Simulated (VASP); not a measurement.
A run of VASP 6.6.1:

POSCAR

```
BaMg2Pb2
1.0
    4.9866616400      0.0000000000      0.0000000000
    0.0000000000      4.9866616400      0.0000000000
    0.0000000000      0.0000000000     12.3007248800
Ba Mg Pb
2 4 4
Direct
    0.0000000000      0.5000000000      0.2516655634
    0.5000000000      0.0000000000      0.7483344366
    0.0000000000      0.0000000000      0.0000000000
    0.5000000000      0.5000000000      0.0000000000
    0.0000000000      0.5000000000      0.6337040647
    0.5000000000      0.0000000000      0.3662959353
    0.0000000000      0.5000000000      0.8654444244
    0.5000000000      0.0000000000      0.1345555756
    0.0000000000      0.0000000000      0.5000000000
    0.5000000000      0.5000000000      0.5000000000
```

Contents of INCAR.step1:

```
SYSTEM = BaMg2Pb2
PREC = Accurate
ENCUT = 520
ISMEAR = -1
SIGMA = 0.1
LREAL = .FALSE.
LASPH = .TRUE.
NELM = 80
NBANDS = 53
GGA = PE
ALGO = Normal
EDIFF = 1E-4
LWAVE = .TRUE.
LCHARG = .FALSE.
```

Contents of INCAR.step2:

```
SYSTEM = BaMg2Pb2
PREC = Accurate
ENCUT = 520
EDIFF = 1E-7
ISMEAR = -1
SIGMA = 0.1
LREAL = .FALSE.
LASPH = .TRUE.
NELM = 80
ALGO = Normal
ISIF = 2
LWAVE = .FALSE.
LCHARG = .TRUE.
METAGGA = R2SCAN
LMIXTAU = .TRUE.
LELF = .TRUE.
LVHAR = .TRUE.
NBANDS = 53
ISTART = 1
```

KPOINTS

```
Automatic mesh
0
G
  7 7 3
  0 0 0
```

Potentials or basis: VASP PAW PBE potentials, release 64 (Ba_sv, Mg, Pb_d).

Command:

```sh
$ cat potpaw_PBE.64/Ba_sv/POTCAR potpaw_PBE.64/Mg/POTCAR potpaw_PBE.64/Pb_d/POTCAR > POTCAR
$ cp INCAR.step1 INCAR
$ mpirun -np 1 vasp_std > vasp.out
$ cp INCAR.step2 INCAR
$ mpirun -np 1 vasp_std > vasp.out
```

Hardware: 1 thread of Intel Xeon 8481C, with other jobs on the host.

How long does it take, and how much memory?

It took 24 min on 1 thread of Intel Xeon 8481C (shared host), peak memory 0.61 GiB. Counts: k points 20.
